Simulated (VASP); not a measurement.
# MgF2 (P4_2/mnm) in VASP: a series of runs, part 2 of 3

VASP 6.6.1. Earlier steps stand in the parts before.

### 3 Dielectric tensor, r2SCAN (uniaxial z strain +1.0%)

The input, INCAR:

```
PREC = Accurate
ENCUT = 580
EDIFF = 1E-8
ISMEAR = 0
SIGMA = 0.01
LREAL = F
LASPH = T
NELM = 120
ALGO = Normal
ISIF = 2
LWAVE = F
LCHARG = F
METAGGA = R2SCAN
LMIXTAU = T
LCALCEPS = T
GGA_COMPAT = F
```

The input, KPOINTS:

```
regular mesh
0
Gamma
  4 4 8
```

The input, POSCAR:

```
MgF2
1.0
    4.6220159946      0.0000000000      0.0000000000
    0.0000000000      4.6220159946      0.0000000000
    0.0000000000      0.0000000000      3.0765728771
Mg F
2 4
Direct
    0.0000000000      0.0000000000      0.0000000000
    0.5000000000      0.5000000000      0.5000000000
    0.3033639063      0.3033639063      0.0000000000
    0.1966360937      0.8033639063      0.5000000000
    0.8033639063      0.1966360937      0.5000000000
    0.6966360937      0.6966360937      0.0000000000
```

Potentials or basis: VASP PAW PBE potentials, release 64 (Mg, F).

The run is started by

```console
$ cat potpaw_PBE.64/Mg/POTCAR potpaw_PBE.64/F/POTCAR > POTCAR
$ mpirun -np 1 vasp_std > vasp.out
```

OUTCAR:

```text
PREC = Accurate
   ENCUT = 580
   EDIFF = 1E-8
   ISMEAR = 0
   LREAL = F
   LASPH = T
   NELM = 120
   ISIF = 2
   METAGGA = R2SCAN

 ion  position               nearest neighbor table
   1  0.000  0.000  0.000-   3 1.98   6 1.98   5 2.00   4 2.00   4 2.00   5 2.00   2 3.61   2 3.61
                             2 3.61   2 3.61   2 3.61   2 3.61   2 3.61   2 3.61
   2  0.500  0.500  0.500-   4 1.98   5 1.98   3 2.00   6 2.00   3 2.00   6 2.00   1 3.61   1 3.61
                             1 3.61   1 3.61   1 3.61   1 3.61   1 3.61   1 3.61
   3  0.303  0.303  0.000-   1 1.98   2 2.00   2 2.00
   4  0.197  0.803  0.500-   2 1.98   1 2.00   1 2.00
   5  0.803  0.197  0.500-   2 1.98   1 2.00   1 2.00
   6  0.697  0.697  0.000-   1 1.98   2 2.00   2 2.00

  LATTYP: Found a simple tetragonal cell.
 ALAT       =     4.6220159946
 C/A-ratio  =     0.6656344073

  Lattice vectors:

 A1 = (   4.6220159946,   0.0000000000,   0.0000000000)
 A2 = (   0.0000000000,   4.6220159946,   0.0000000000)
 A3 = (   0.0000000000,   0.0000000000,   3.0765728771)

Analysis of symmetry for initial positions (statically):
=====================================================================
 Subroutine PRICEL returns:
 Original cell was already a primitive cell.

 Routine SETGRP: Setting up the symmetry group for a
 simple tetragonal supercell.

 Subroutine GETGRP returns: Found 16 space group operations
 (whereof  8 operations were pure point group operations)
 out of a pool of 16 trial point group operations.

The static configuration has the point symmetry D_2h.
 The point group associated with its full space group is D_4h.

Analysis of symmetry for dynamics (positions and initial velocities):
=====================================================================
 Subroutine PRICEL returns:
 Original cell was already a primitive cell.

 Routine SETGRP: Setting up the symmetry group for a
 simple tetragonal supercell.

 Subroutine GETGRP returns: Found 16 space group operations
 (whereof  8 operations were pure point group operations)
 out of a pool of 16 trial point group operations.

The dynamic configuration has the point symmetry D_2h.
 The point group associated with its full space group is D_4h.

 Subroutine INISYM returns: Found 16 space group operations
 (whereof  8 operations are pure point group operations),
 and found     1 'primitive' translations

----------------------------------------------------------------------------------------

                                     Primitive cell

  volume of cell :      65.7249

  direct lattice vectors                    reciprocal lattice vectors
     4.622015995  0.000000000  0.000000000     0.216355807  0.000000000  0.000000000
     0.000000000  4.622015995  0.000000000     0.000000000  0.216355807  0.000000000
     0.000000000  0.000000000  3.076572877     0.000000000  0.000000000  0.325036994

  length of vectors
     4.622015995  4.622015995  3.076572877     0.216355807  0.216355807  0.325036994

  position of ions in fractional coordinates (direct lattice)
     0.000000000  0.000000000  0.000000000
     0.500000000  0.500000000  0.500000000
     0.303363906  0.303363906  0.000000000
     0.196636094  0.803363906  0.500000000
     0.803363906  0.196636094  0.500000000
     0.696636094  0.696636094  0.000000000

[... 109 lines left out ...]
   LEPSILON=     F    determine dielectric tensor
   LRPA    =     F    only Hartree local field effects (RPA)
   LRPA       =     F
 non-spin polarized calculation
 Gauss-broadening in eV      SIGMA  =   0.01
  energy-cutoff  :      580.00
  volume of cell :       65.72
 maximum number of plane-waves:      2104
   NGX = 19   NGY = 19   NGZ = 13

 Total electronic dipole moment: p[elc]=(    -0.00000     0.00000    -0.00000 ) |e| Angst

 number of electron      32.0000034 magnetization

 Free energy of the ion-electron system (eV)
  ---------------------------------------------------
  ext. energy  EPLUGINS =         0.00000000
  ---------------------------------------------------
  free energy    TOTEN  =       -43.83816025 eV

  energy without entropy =      -43.83816025  energy(sigma->0) =      -43.83816025

 E-fermi :  -1.8294     XC(G=0): -10.2076

 val. band max:       -1.9003598737   @ k =   0.0000   0.0000   0.0000
 cond. band min:   10000.0000000000   @ k =   0.0000   0.0000   0.0000
 fundamental gap:  10001.9003598737
 Fermi energy:        -1.8294015604

 k-point     1 :       0.0000    0.0000    0.0000
  band No.  band energies     occupation
      1     -23.7337      2.00000
      2     -22.9596      2.00000
      3     -22.9596      2.00000
      4     -22.8794      2.00000
      5      -5.8961      2.00000
      6      -4.3681      2.00000
[... 541 lines left out ...]
     19   10000.0000      0.00000
     20   10000.0000      0.00000

 [... further k-points ...]

------------------------ aborting loop because EDIFF is reached ----------------------------------------

            Ionic dipole moment: p[ion]=(    -4.62202    -4.62202   -24.61258 ) |e| Angst

 Total electronic dipole moment: p[elc]=(    -0.00000     0.00000     0.00338 ) |e| Angst

 MACROSCOPIC STATIC DIELECTRIC TENSOR (including local field effects)
 ------------------------------------------------------
           1.897023    -0.000000     0.000000
           0.000000     1.897023     0.000000
           0.000000     0.000000     1.930284
 ------------------------------------------------------

 PIEZOELECTRIC TENSOR (including local field effects) (e Angst)
          XX          YY          ZZ          XY          YZ          ZX
  --------------------------------------------------------------------------------
  x     0.00000     0.00000     0.00000     0.00000     0.00000     0.00000
  y     0.00000     0.00000     0.00000     0.00000     0.00000     0.00000
  z     0.00000     0.00000     0.00000     0.00000     0.00000     0.00000

 PIEZOELECTRIC TENSOR (including local field effects) (C/m^2)
          XX          YY          ZZ          XY          YZ          ZX
  --------------------------------------------------------------------------------
  x     0.00000     0.00000     0.00000     0.00000     0.00000     0.00000
  y     0.00000     0.00000     0.00000     0.00000     0.00000     0.00000
  z     0.00000     0.00000     0.00000     0.00000     0.00000     0.00000

 BORN EFFECTIVE CHARGES (including local field effects) (in |e|, cummulative output)
 ---------------------------------------------------------------------------------
 ion    1
    1     1.96979     0.03524     0.00000
    2     0.03524     1.96979     0.00000
    3     0.00000     0.00000     2.06605
 ion    2
    1     1.96979    -0.03524     0.00000
    2    -0.03524     1.96979     0.00000
    3     0.00000     0.00000     2.06605
 ion    3
    1    -0.98489    -0.19706     0.00000
    2    -0.19706    -0.98489     0.00000
    3     0.00000     0.00000    -1.03302
 ion    4
    1    -0.98489     0.19706     0.00000
    2     0.19706    -0.98489     0.00000
    3     0.00000     0.00000    -1.03302
 ion    5
    1    -0.98489     0.19706     0.00000
    2     0.19706    -0.98489     0.00000
    3     0.00000     0.00000    -1.03302
 ion    6
    1    -0.98489    -0.19706     0.00000
    2    -0.19706    -0.98489     0.00000
    3     0.00000     0.00000    -1.03302

  FORCE on cell =-STRESS in cart. coord.  units (eV):
  Direction    XX          YY          ZZ          XY          YZ          ZX
  --------------------------------------------------------------------------------------
  -------------------------------------------------------------------------------------
  Total       -0.7711599     -0.7711599     -1.4055204     -0.0000000      0.0000000      0.0000000
  in kB      -18.7985759    -18.7985759    -34.2623894     -0.0000000      0.0000000      0.0000000
  external PRESSURE =     -23.9531804 kB  Pullay stress =       0.0000000 kB

 VOLUME and BASIS-vectors are now :
 -----------------------------------------------------------------------------
  energy-cutoff  :      580.00
  volume of cell :       65.72
      direct lattice vectors                 reciprocal lattice vectors
     4.622015995  0.000000000  0.000000000     0.216355807  0.000000000  0.000000000
     0.000000000  4.622015995  0.000000000     0.000000000  0.216355807  0.000000000
     0.000000000  0.000000000  3.076572877     0.000000000  0.000000000  0.325036994

 POSITION                                       TOTAL-FORCE (eV/Angst)
 -----------------------------------------------------------------------------------
      0.00000      0.00000      0.00000         0.000000      0.000000     -0.000000
      2.31101      2.31101      1.53829         0.000000      0.000000     -0.000000
      1.40215      1.40215      0.00000         0.005097      0.005097      0.000000
      0.90886      3.71316      1.53829        -0.005097      0.005097      0.000000
      3.71316      0.90886      1.53829         0.005097     -0.005097     -0.000000
      3.21986      3.21986      0.00000        -0.005097     -0.005097     -0.000000
 -----------------------------------------------------------------------------------
    total drift:                                0.000000      0.000000      0.000000

  FREE ENERGIE OF THE ION-ELECTRON SYSTEM (eV)
  ---------------------------------------------------
  free  energy   TOTEN  =       -43.8381602536 eV

  energy  without entropy=      -43.8381602536  energy(sigma->0) =      -43.83816025
```

OSZICAR:

```text
N       E                     dE             d eps       ncg     rms          rms(c)
DAV:   1     0.200084996088E+03    0.20008E+03   -0.19664E+04  1240   0.167E+03
DAV:   2    -0.452297086258E+02   -0.24531E+03   -0.23829E+03  1648   0.364E+02
DAV:   3    -0.555751640741E+02   -0.10345E+02   -0.10319E+02  1404   0.768E+01
[... 13 lines left out ...]
DMP:   8    -0.438381601689E+02   -0.84624E-07   -0.10364E-06   600   0.266E-06  -0.136E-07
DMP:   9    -0.438381602160E+02   -0.47090E-07   -0.46358E-07   600   0.128E-06  -0.240E-07
DMP:  10    -0.438381602361E+02   -0.20046E-07   -0.25785E-07   600   0.727E-07  -0.159E-07
DMP:  11    -0.438381602478E+02   -0.11753E-07   -0.13103E-07   600   0.358E-07  -0.579E-08
DMP:  12    -0.438381602536E+02   -0.57594E-08   -0.69312E-08   600   0.194E-07  -0.401E-08
   1 F= -.43838160E+02 E0= -.43838160E+02  d E =-.598592E-26
```

stdout:

```text
POSCAR found type information on POSCAR MgF
 POSCAR found :  2 types and       6 ions
 scaLAPACK will be used
 -----------------------------------------------------------------------------
|                                                                             |
[... 92 lines left out ...]
dp_tot=(  0.164E-07 -0.490E-07  0.339E-02 )  diag[e(oo)]=(    ---      ---    1.93209 )
 p_tot=( -0.462E+01 -0.462E+01 -0.246E+02 )
dp_tot=(  0.164E-07 -0.489E-07  0.341E-02 )  diag[e(oo)]=(    ---      ---    1.93778 )
 p_tot=( -0.462E+01 -0.462E+01 -0.246E+02 )
dp_tot=(  0.162E-07 -0.481E-07  0.339E-02 )  diag[e(oo)]=(    ---      ---    1.93427 )
 final diagonalization full
 p_tot=( -0.462E+01 -0.462E+01 -0.246E+02 )
dp_tot=(  0.160E-07 -0.474E-07  0.338E-02 )  diag[e(oo)]=(    ---      ---    1.93028 )
```

Wall time 11 min (1 thread of Intel Xeon 6975P-C (Granite Rapids), shared host); peak memory 0.4 GiB.

Results:

```
Band gap on the k mesh                  : 7.95 eV
Electronic dielectric tensor (diagonal) : 1.90, 1.90, 1.93
Born charges (mean of the diagonal)     : Mg +2.00; F -1.00 e
```

Levels at points of the mesh, in eV from the valence-band top:
| k point | band 14 | band 15 | band 16 | band 17 | band 18 | band 19 |
| --- | --- | --- | --- | --- | --- | --- |
| (0.00, 0.00, 0.00) | -0.31 | -0.31 | 0.00 | 7.95 | 13.17 | 13.17 |
| (0.50, 0.00, 0.00) | -0.98 | -0.37 | -0.37 | 10.38 | 10.38 | 14.43 |
| (0.50, 0.50, 0.00) | -0.92 | -0.76 | -0.76 | 12.14 | 12.14 | 12.22 |
| (0.00, 0.00, 0.50) | -1.15 | -0.85 | -0.85 | 12.74 | 12.74 | 15.94 |
| (0.50, 0.00, 0.50) | -0.72 | -0.66 | -0.66 | 13.69 | 13.69 | 14.43 |
| (0.50, 0.50, 0.50) | -0.60 | -0.47 | -0.47 | 14.20 | 14.20 | 14.47 |

Electronic dielectric tensor:
```
1.90 0.00 0.00
0.00 1.90 0.00
0.00 0.00 1.93
```

Born effective charge tensors (e):
atom 1, Mg
```
1.97 0.04 0.00
0.04 1.97 0.00
0.00 0.00 2.07
```
atom 2, Mg
```
 1.97 -0.04  0.00
-0.04  1.97  0.00
 0.00  0.00  2.07
```
atom 3, F
```
-0.98 -0.20  0.00
-0.20 -0.98  0.00
 0.00  0.00 -1.03
```
atom 4, F
```
-0.98  0.20  0.00
 0.20 -0.98  0.00
 0.00  0.00 -1.03
```
atom 5, F
```
-0.98  0.20  0.00
 0.20 -0.98  0.00
 0.00  0.00 -1.03
```
atom 6, F
```
-0.98 -0.20  0.00
-0.20 -0.98  0.00
 0.00  0.00 -1.03
```

Dipole moments of the cell (e·Å, modulo the quantum): ionic -4.622, -4.622, -24.613; electronic 0.000, 0.000, 0.003

Caveat: the cell differs from its parent crystal (uniaxial z strain +1.0%); the structure was generated, so it needn't be the stable form of MgF2; the PAW data sets were made with another functional, which shifts forces and pressure a little. A k mesh can miss the band edges.

[end of part 2 of 3]

The gap in the log of VASP goes by the Fermi energy; the results here count the filled bands.